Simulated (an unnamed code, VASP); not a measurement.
# Yb: VASP beside the unnamed code

```
Yb
1.0
     0.00000    2.80636    2.72463
     2.80636    0.00000    2.72463
     2.80636    2.80636    0.00000
Yb
1
Cartesian
  0.0000 0.0000 0.0000
```

Change from the starting cell: x and y stretched by +3 %, z held.

Alike in both runs: task single point; functional PBEsol; k mesh 12 × 12 × 12; occupations fermi-dirac, width 0.03 eV; no spin polarisation.

|  | VASP | unnamed code |
| --- | --- | --- |
| version | VASP 6.6.1 | unnamed code |
| potentials or method | VASP PAW PBE potentials, release 64 (Yb), cutoff 520 eV | all-electron LAPW, scalar-relativistic |

|  | VASP | unnamed code | unnamed code less VASP |
| --- | --- | --- | --- |
| pressure (GPa) | -4.0 | -3.6 | +0.44 |
| traceless stress, the component that is largest in VASP (GPa) | 0.08 | 0.13 | +0.048 |

VASP's potentials were made for PBE, not for PBEsol. The unnamed code ran all-electron here, and VASP with PAW potentials.

Neither program's run includes spin-orbit coupling.
